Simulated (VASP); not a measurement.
Here is a VASP 6.6.1 calculation.

File POSCAR:

```
Ni
1.0
    0.0000000000      2.5072019934      2.5072019934
    2.5072019934      0.0000000000      2.5072019934
    2.5072019934      2.5072019934      0.0000000000
Ni
2
Direct
    0.1250000000      0.1250000000      0.1250000000
    0.8750000000      0.8750000000      0.8750000000
```

File INCAR.step1:

```
SYSTEM = Ni
  PREC = Accurate
  ENCUT = 520
  ISMEAR = -1
  SIGMA = 0.1
  LREAL = .FALSE.
  LASPH = .TRUE.
  NELM = 80
  NBANDS = 17
  GGA = PE
  ALGO = Normal
  EDIFF = 1E-4
  LWAVE = .TRUE.
  LCHARG = .FALSE.
```

INCAR.step2

```
SYSTEM = Ni
  PREC = Accurate
  ENCUT = 520
  EDIFF = 1E-6
  ISMEAR = -1
  SIGMA = 0.1
  LREAL = .FALSE.
  LASPH = .TRUE.
  NELM = 80
  ALGO = Normal
  ISIF = 2
  LWAVE = .FALSE.
  LCHARG = .FALSE.
  METAGGA = R2SCAN
  LMIXTAU = .TRUE.
  NBANDS = 17
  ISTART = 1
```

Contents of KPOINTS:

```
regular mesh
0
G
  18 18 18
  0 0 0
```

Potentials or basis: VASP PAW PBE potentials, release 64 (Ni).

Launch:

```sh
$ cat potpaw_PBE.64/Ni/POTCAR > POTCAR
$ cp INCAR.step1 INCAR
$ mpirun -np 1 vasp_std > vasp.out
$ cp INCAR.step2 INCAR
$ mpirun -np 1 vasp_std > vasp.out
```

(1) Estimate the pressure.

(2) Predict the band gap on the k mesh.

## Answers

(1) 0.1 GPa.

(2) zero (band 10 reaches 4.95 eV, above the bottom of band 11 at 4.63 eV).

Caveat: the PAW data sets were made with another functional, which shifts forces and pressure a little; the run has no spin polarisation.

The r2SCAN single point behind this (2 atoms in its input) took 5.1 min (wall time) on one MPI rank of Intel Xeon Platinum 8488C (Sapphire Rapids). The host was shared, so the time is rough.
